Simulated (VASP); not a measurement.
# Ta2O5 (Pmmm) in VASP: single point with LDA

Aim: the single point of Ta2O5 with LDA.

Everything below comes from runs of VASP 6.6.1. Logs are shortened: lines on timing, memory, paths and dates and some standing lists are left out, and cuts for length are marked.

### Step 1. The cell of the first run

The structure is orthorhombic, space group Pmmm (No. 47). The conventional cell has a = 3.649 Å, b = 3.837 Å, c = 6.365 Å, α = 90.00°, β = 90.00°, γ = 90.00°. Ta (site symmetry mmm) has 6 O at 1.92 to 2.15 Å within 2.5 Å. Ta (site symmetry mmm) has 6 O at 1.82 to 2.04 Å within 2.4 Å. Within 2.5 Å of O (site symmetry mmm) lie 2 Ta at 1.92 Å. Within 2.9 Å of O (site symmetry mm2) lie 3 Ta at 2.04 to 2.15 Å and 9 O at 2.28 to 2.88 Å. Within 2.5 Å of O (site symmetry mmm) lie 2 Ta at 1.92 Å. Within 2.4 Å of O (site symmetry mmm) lie 2 Ta at 1.82 Å.

### Step 2. Single point, LDA

INCAR reads:

```
SYSTEM = Ta2O5
PREC = Accurate
ENCUT = 700
EDIFF = 1E-6
ISMEAR = 0
SIGMA = 0.01
LREAL = .FALSE.
LASPH = .TRUE.
NELM = 120
ALGO = Normal
ISIF = 2
LWAVE = .FALSE.
LCHARG = .FALSE.
GGA = CA
NBANDS = 37
GGA_COMPAT = .FALSE.
```

KPOINTS reads:

```
Automatic mesh
0
G
  10 10 6
  0 0 0
```

POSCAR reads:

```
Ta2O5
1.0
    3.6490804484      0.0000000000      0.0000000000
    0.0000000000      3.8371011683      0.0000000000
    0.0000000000      0.0000000000      6.3654440789
Ta O
2 5
Direct
    0.5000000000      0.0000000000      0.5000000000
    0.0000000000      0.0000000000      0.0000000000
    0.5000000000      0.5000000000      0.5000000000
    0.0000000000      0.0000000000      0.6790371290
    0.0000000000      0.5000000000      0.0000000000
    0.5000000000      0.0000000000      0.0000000000
    0.0000000000      0.0000000000      0.3209628710
```

Potentials or basis: VASP PAW LDA potentials, release 64 (Ta_sv_GW, O).

Command:

```sh
$ cat potpaw_LDA.64/Ta_sv_GW/POTCAR potpaw_LDA.64/O/POTCAR > POTCAR
$ mpirun -np 1 vasp_std > vasp.out
```

OUTCAR:

```text
SYSTEM = Ta2O5
   PREC = Accurate
   ENCUT = 700
   EDIFF = 1E-6
   ISMEAR = 0
   LREAL = .FALSE.
   LASPH = .TRUE.
   NELM = 120
   ISIF = 2
   GGA = CA

 ion  position               nearest neighbor table
   1  0.500  0.000  0.500-   3 1.92   3 1.92   7 2.15   4 2.15   4 2.15   7 2.15
   2  0.000  0.000  0.000-   6 1.82   6 1.82   5 1.92   5 1.92   4 2.04   7 2.04
   3  0.500  0.500  0.500-   1 1.92   1 1.92
   4  0.000  0.000  0.679-   2 2.04   1 2.15   1 2.15
   5  0.000  0.500  0.000-   2 1.92   2 1.92
   6  0.500  0.000  0.000-   2 1.82   2 1.82
   7  0.000  0.000  0.321-   2 2.04   1 2.15   1 2.15

  LATTYP: Found a simple orthorhombic cell.
 ALAT       =     3.6490804484
 B/A-ratio  =     1.0515255069
 C/A-ratio  =     1.7443967512

  Lattice vectors:

 A1 = (   3.6490804484,   0.0000000000,   0.0000000000)
 A2 = (   0.0000000000,   3.8371011683,   0.0000000000)
 A3 = (   0.0000000000,   0.0000000000,   6.3654440789)

Analysis of symmetry for initial positions (statically):
=====================================================================
 Subroutine PRICEL returns:
 Original cell was already a primitive cell.

 Routine SETGRP: Setting up the symmetry group for a
 simple orthorhombic supercell.

 Subroutine GETGRP returns: Found  8 space group operations
 (whereof  8 operations were pure point group operations)
 out of a pool of  8 trial point group operations.

The static configuration has the point symmetry D_2h.

Analysis of symmetry for dynamics (positions and initial velocities):
=====================================================================
 Subroutine PRICEL returns:
 Original cell was already a primitive cell.

 Routine SETGRP: Setting up the symmetry group for a
 simple orthorhombic supercell.

 Subroutine GETGRP returns: Found  8 space group operations
 (whereof  8 operations were pure point group operations)
 out of a pool of  8 trial point group operations.

The dynamic configuration has the point symmetry D_2h.

 Subroutine INISYM returns: Found  8 space group operations
 (whereof  8 operations are pure point group operations),
 and found     1 'primitive' translations

----------------------------------------------------------------------------------------

                                     Primitive cell

  volume of cell :      89.1283

  direct lattice vectors                    reciprocal lattice vectors
     3.649080448  0.000000000  0.000000000     0.274041643  0.000000000  0.000000000
     0.000000000  3.837101168  0.000000000     0.000000000  0.260613405  0.000000000
     0.000000000  0.000000000  6.365444079     0.000000000  0.000000000  0.157098230

  length of vectors
     3.649080448  3.837101168  6.365444079     0.274041643  0.260613405  0.157098230

  position of ions in fractional coordinates (direct lattice)
     0.500000000  0.000000000  0.500000000
     0.000000000  0.000000000  0.000000000
     0.500000000  0.500000000  0.500000000
     0.000000000  0.000000000  0.679037129
     0.000000000  0.500000000  0.000000000
     0.500000000  0.000000000  0.000000000
     0.000000000  0.000000000  0.320962871

  ion indices of the primitive-cell ions
   primitive index   ion index
                 1           1
                 2           2
                 3           3
                 4           4
                 5           5
                 6           6
                 7           7

----------------------------------------------------------------------------------------

 KPOINTS: Automatic mesh

Automatic generation of k-mesh.
 Grid dimensions read from file:
 generate k-points for:   10   10    6

 Generating k-lattice:

  Cartesian coordinates                     Fractional coordinates (reciprocal lattice)
     0.027404164  0.000000000  0.000000000     0.100000000  0.000000000  0.000000000
     0.000000000  0.026061340  0.000000000     0.000000000  0.100000000  0.000000000
     0.000000000  0.000000000  0.026183038     0.000000000  0.000000000  0.166666667

  Length of vectors
     0.027404164  0.026061340  0.026183038

  Shift w.r.t. Gamma in fractional coordinates (k-lattice)
     0.000000000  0.000000000  0.000000000

 Subroutine IBZKPT returns following result:
 ===========================================

 Found    144 irreducible k-points:

 Following reciprocal coordinates:
            Coordinates               Weight
  0.000000  0.000000  0.000000      1.000000
  0.100000  0.000000  0.000000      2.000000
  0.200000  0.000000  0.000000      2.000000
  0.300000  0.000000  0.000000      2.000000
  0.400000  0.000000  0.000000      2.000000
  0.500000  0.000000  0.000000      1.000000
[... 16 lines left out ...]
  0.400000  0.300000  0.000000      4.000000
  0.500000  0.300000  0.000000      2.000000
 [... further k-points ...]
   k-points           NKPTS =    144   k-points in BZ     NKDIM =    144   number of bands    NBANDS=     37
   number of dos      NEDOS =    301   number of ions     NIONS =      7
   total plane-waves  NPLWV =  64512
   dimension x,y,z NGX =    32 NGY =   36 NGZ =   56
   dimension x,y,z NGXF=    64 NGYF=   72 NGZF=  112
   ions per type =               2   5
   NGX,Y,Z   is equivalent  to a cutoff of  14.58, 15.60, 14.63 a.u.
   NGXF,Y,Z  is equivalent  to a cutoff of  29.16, 31.19, 29.25 a.u.
 SYSTEM =  Ta2O5
   PREC   = accura    normal or accurate (medium, high low for compatibility)
   ISTART =      0    job   : 0-new  1-cont  2-samecut
   ICHARG =      2    charge: 1-file 2-atom 10-const
   ISPIN  =      1    spin polarized calculation?
   LNONCOLLINEAR =      F non collinear calculations
   LSORBIT =      F    spin-orbit coupling
   LASPH  =      T    aspherical Exc in radial PAW
   ENCUT  =  700.0 eV  51.45 Ry    7.17 a.u.   7.87  8.28 13.73*2*pi/ulx,y,z
   NELM   =    120;   NELMIN=  2; NELMDL= -5     # of ELM steps
   EDIFF  = 0.1E-05   stopping-criterion for ELM
   LREAL  =      F    real-space projection
   EDIFFG = 0.1E-04   stopping-criterion for IOM
   NSW    =      0    number of steps for IOM
   IBRION =     -1    ionic relax: 0-MD 1-quasi-New 2-CG
   NFREE  =      0    steps in history (QN), initial steepest desc. (CG)
   ISIF   =      2    stress and relaxation
   ISYM   =      2    0-nonsym 1-usesym 2-fastsym
   POTIM  = 0.5000    time-step for ionic-motion
   TEBEG  =    0.0;   TEEND  =   0.0 temperature during run
   PSTRESS=    0.0 pullay stress
   NELECT =      56.0000    total number of electrons
   NUPDOWN=      -1.0000    fix difference up-down
   EMIN   =  10.00;   EMAX   =-10.00  energy-range for DOS
   EFERMI =   0.00;   METHOD = LEGACY
   ISMEAR =     0;   SIGMA  =   0.01  broadening in eV -4-tet -1-fermi 0-gaus
   EFERMI_NEDOS =   21; number of points for ismear=-14 and -15
   IALGO  =     38    algorithm
   IMIX   =      4    mixing-type and parameters
     AMIX     =   0.40;   BMIX     =  1.00
     AMIX_MAG =   1.60;   BMIX_MAG =  1.00
  volume/ion in A,a.u.               =      12.73        85.92
  Fermi-wavevector in a.u.,A,eV,Ry     =   1.402165  2.649707 26.749951  1.966066
  Thomas-Fermi vector in A             =   2.524954
   LORBIT       =      0    0 simple, 1 ext, 2 COOP (PROOUT), +10 PAW based schemes
   GGA     = CA    functional components
   LHFCALC =     F    Hartree Fock is set to
   AEXX    =    0.0000 exact exchange contribution
   IVDW    =     0    specifies the selected vdW correction
   LEPSILON=     F    determine dielectric tensor
   LRPA    =     F    only Hartree local field effects (RPA)
 non-spin polarized calculation
 Gauss-broadening in eV      SIGMA  =   0.01
  energy-cutoff  :      700.00
  volume of cell :       89.13
 maximum number of plane-waves:      3776
 NGX is ok and might be reduce to    32

 number of electron      55.9999981 magnetization

 Free energy of the ion-electron system (eV)
  ---------------------------------------------------
  ext. energy  EPLUGINS =         0.00000000
  ---------------------------------------------------
  free energy    TOTEN  =       -77.08783823 eV

  energy without entropy =      -77.08783823  energy(sigma->0) =      -77.08783823

 E-fermi :   4.4809     XC(G=0): -11.2680

 val. band max:        4.2642454200   @ k =   0.5000   0.5000   0.5000
 cond. band min:       4.5397995573   @ k =   0.5000   0.0000   0.0000
 fundamental gap:      0.2755541373
 Fermi energy:         4.4808972914

 k-point     1 :       0.0000    0.0000    0.0000
  band No.  band energies     occupation
      1     -65.3099      2.00000
      2     -62.8189      2.00000
      3     -32.0647      2.00000
      4     -31.8500      2.00000
      5     -31.7101      2.00000
      6     -29.9412      2.00000
[... 29 lines left out ...]
     36      10.4872      0.00000
     37      10.9627      0.00000

 k-point     2 :       0.1000    0.0000    0.0000
  band No.  band energies     occupation
      1     -65.3097      2.00000
      2     -62.8187      2.00000
      3     -32.0626      2.00000
      4     -31.8494      2.00000
      5     -31.7226      2.00000
      6     -29.9684      2.00000
[... 29 lines left out ...]
     36      10.5305      0.00000
     37      10.5807      0.00000

 k-point     3 :       0.2000    0.0000    0.0000
  band No.  band energies     occupation
      1     -65.3092      2.00000
      2     -62.8180      2.00000
      3     -32.0571      2.00000
      4     -31.8480      2.00000
      5     -31.7550      2.00000
      6     -30.0384      2.00000
[... 29 lines left out ...]
     36       9.8266      0.00000
     37      10.6888      0.00000
[... 761 lines left out ...]
 k-point    23 :       0.4000    0.3000    0.0000
  band No.  band energies     occupation
      1     -65.3073      2.00000
      2     -62.8157      2.00000
      3     -32.0413      2.00000
      4     -31.9286      2.00000
      5     -31.8227      2.00000
      6     -30.1852      2.00000
[... 29 lines left out ...]
     36      11.7880      0.00000
     37      12.7249      0.00000

 k-point    24 :       0.5000    0.3000    0.0000
  band No.  band energies     occupation
      1     -65.3071      2.00000
      2     -62.8155      2.00000
      3     -32.0392      2.00000
      4     -31.9280      2.00000
      5     -31.8347      2.00000
      6     -30.2103      2.00000
[... 29 lines left out ...]
     36      12.2608      0.00000
     37      12.6851      0.00000

 [... further k-points ...]

------------------------ aborting loop because EDIFF is reached ----------------------------------------

  FORCE on cell =-STRESS in cart. coord.  units (eV):
  Direction    XX          YY          ZZ          XY          YZ          ZX
  --------------------------------------------------------------------------------------
  -------------------------------------------------------------------------------------
  Total        0.7136888      0.6350488      0.1231995      0.0000000      0.0000000      0.0000000
  in kB       12.8293325     11.4156929      2.2146453      0.0000000      0.0000000      0.0000000
  external PRESSURE =       8.8198902 kB  Pullay stress =       0.0000000 kB

 VOLUME and BASIS-vectors are now :
 -----------------------------------------------------------------------------
  energy-cutoff  :      700.00
  volume of cell :       89.13
      direct lattice vectors                 reciprocal lattice vectors
     3.649080448  0.000000000  0.000000000     0.274041643  0.000000000  0.000000000
     0.000000000  3.837101168  0.000000000     0.000000000  0.260613405  0.000000000
     0.000000000  0.000000000  6.365444079     0.000000000  0.000000000  0.157098230

 POSITION                                       TOTAL-FORCE (eV/Angst)
 -----------------------------------------------------------------------------------
      1.82454      0.00000      3.18272         0.000000     -0.000000      0.000000
      0.00000      0.00000      0.00000         0.000000     -0.000000      0.000000
      1.82454      1.91855      3.18272         0.000000     -0.000000      0.000000
      0.00000      0.00000      4.32237         0.000000     -0.000000     -0.024899
      0.00000      1.91855      0.00000         0.000000     -0.000000      0.000000
      1.82454      0.00000      0.00000         0.000000     -0.000000      0.000000
      0.00000      0.00000      2.04307         0.000000      0.000000      0.024899
 -----------------------------------------------------------------------------------
    total drift:                                0.000000      0.000000      0.000000

  FREE ENERGIE OF THE ION-ELECTRON SYSTEM (eV)
  ---------------------------------------------------
  free  energy   TOTEN  =       -77.0878382320 eV

  energy  without entropy=      -77.0878382320  energy(sigma->0) =      -77.08783823
```

It took 9.1 min on 1 thread of Intel Xeon 6975P-C (Granite Rapids), shared host; peak memory 0.65 GiB.

What came out:

```yaml
Free_energy: -77.0878 eV
Pressure: 0.9 GPa
Largest_force: 0.025 eV/Å
Band_gap_on_the_k_mesh: 0.28 eV (least direct gap 0.46 eV)
```

Forces in eV/Å, atoms in the order of the input:
```
Ta   0.000  0.000  0.000
Ta   0.000  0.000  0.000
O    0.000  0.000  0.000
O    0.000  0.000 -0.025
O    0.000  0.000  0.000
O    0.000  0.000  0.000
O    0.000  0.000  0.025
```

Levels at points of the mesh, in eV from the valence-band top:
```tsv
k point	band 25	band 26	band 27	band 28	band 29	band 30	band 31	band 32
(0.00, 0.00, 0.00)	-1.68	-1.03	-0.82	-0.72	0.37	0.83	1.25	2.06
(0.50, 0.00, 0.00)	-2.13	-1.75	-1.32	-1.20	0.28	0.38	2.45	3.39
(0.00, 0.50, 0.00)	-2.56	-1.53	-1.39	-0.88	0.63	2.14	4.00	4.05
(0.50, 0.50, 0.00)	-2.33	-1.62	-1.02	0.00	0.46	3.61	3.65	4.51
(0.00, 0.00, 0.50)	-1.94	-1.46	-0.84	-0.72	0.85	1.14	1.57	2.26
(0.50, 0.00, 0.50)	-2.24	-1.65	-1.35	-1.05	0.33	0.79	1.48	3.35
(0.00, 0.50, 0.50)	-2.67	-1.69	-1.59	-1.58	1.34	2.80	4.00	4.07
(0.50, 0.50, 0.50)	-3.43	-2.45	-0.95	0.00	0.88	3.45	3.65	4.43
```

Caveat: spin-orbit coupling is left out, which moves the levels of the heavy elements. A k mesh can miss the band edges.
